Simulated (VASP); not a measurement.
NbP, 8 atoms in the cell. It takes space group I4_1md (No. 109, tetragonal). Conventional cell: a = 3.320 Å, b = 3.320 Å, c = 11.290 Å, α = 90.00°, β = 90.00°, γ = 90.00°. Within 3.4 Å of Nb (site symmetry 2mm) lie 6 P at 2.52 Å and 8 Nb at 3.27 to 3.32 Å. Within 3.4 Å of P (site symmetry 2mm) lie 6 Nb at 2.52 Å and 8 P at 3.27 to 3.32 Å. 

```yaml
Program: VASP 6.6.1
Task: single point
Functional: PBEsol
Dispersion: D3(BJ)
Potentials_or_basis: VASP PAW PBE potentials, release 64 (Nb_sv, P)
Cutoff: 520 eV
k_mesh: 14 × 14 × 4
Occupations: gaussian, width 0.15 eV
Spin: no spin polarisation
Dipole_correction: no
Further_INCAR_settings: ALGO = Normal; EDIFF = 1e-06; NBANDS = 46
```

Potentials or basis: VASP PAW PBE potentials, release 64 (Nb_sv, P).

The run is started by

```sh
$ cat potpaw_PBE.64/Nb_sv/POTCAR potpaw_PBE.64/P/POTCAR > POTCAR
$ mpirun -np 1 vasp_std > vasp.out
```

Hardware: 1 thread of Intel(R) Xeon(R) 6975P-C (Granite Rapids), on a shared host.

Task: How long does it take, and how much memory?

Result: Wall time 5.6 min on 1 thread of Intel(R) Xeon(R) 6975P-C (Granite Rapids) (shared host), peak memory 0.56 GiB. Counts: scf iterations 14, k points 108.
